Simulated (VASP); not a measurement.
Write the native input for VASP 6.6.1 that does the following.

```yaml
Task: relaxation of cell and atoms
Functional: PBE
Potentials_or_basis: VASP PAW PBE potentials, release 64 (Ir)
Cutoff: 500 eV
k_mesh: 19 × 19 × 19
Occupations: fermi-dirac, width 0.05 eV
Spin: no spin polarisation
Dipole_correction: no
Further_INCAR_settings: ALGO = Normal; EDIFF = 1e-07; IBRION = 2; EDIFFG = -0.005; NSW = 60; ISIF = 3
```

The structure of Ir lies in POSCAR:

```
Ir
1.0
    0.0000000000      1.9357497200      1.9357497200
    1.9357497200      0.0000000000      1.9357497200
    1.9357497200      1.9357497200      0.0000000000
Ir
1
Direct
    0.0000000000      0.0000000000      0.0000000000
```

The input as run:

INCAR

```
SYSTEM = Ir
  PREC = Accurate
  ENCUT = 500
  EDIFF = 1E-7
  ISMEAR = -1
  SIGMA = 0.05
  LREAL = .FALSE.
  LASPH = .TRUE.
  NELM = 120
  ALGO = Normal
  ISIF = 3
  LWAVE = .FALSE.
  LCHARG = .FALSE.
  GGA = PE
  IBRION = 2
  NSW = 60
  EDIFFG = -0.005
  GGA_COMPAT = .FALSE.
  NELMIN = 4
```

KPOINTS

```
regular mesh
0
G
  19 19 19
  0 0 0
```

Potentials or basis: VASP PAW PBE potentials, release 64 (Ir).

The run is started by

```sh
$ cat potpaw_PBE.64/Ir/POTCAR > POTCAR
$ mpirun -np 1 vasp_std > vasp.out
```

It gave:

* Relaxed volume: 14.52 Å³/atom
* Relaxed cell: a = 2.739 Å, b = 2.739 Å, c = 2.739 Å, α = 60.00°, β = 60.00°, γ = 60.00°
* Space group after relaxing (to 0.1 Å): Fm-3m (No. 225)
* Energy gained by relaxing: 0.0 meV/atom
* Ionic steps: 3
* Pressure after relaxing: 0.0 GPa
* Band gap on the k mesh: zero (an odd number of electrons rules out a gap without spin polarisation)

Caveat: spin-orbit coupling is left out, which moves the levels of the heavy elements.

Run time: 45 s on 1 thread of Intel(R) Xeon(R) Processor (Emerald Rapids), on a shared host, peak memory 0.16 GiB.
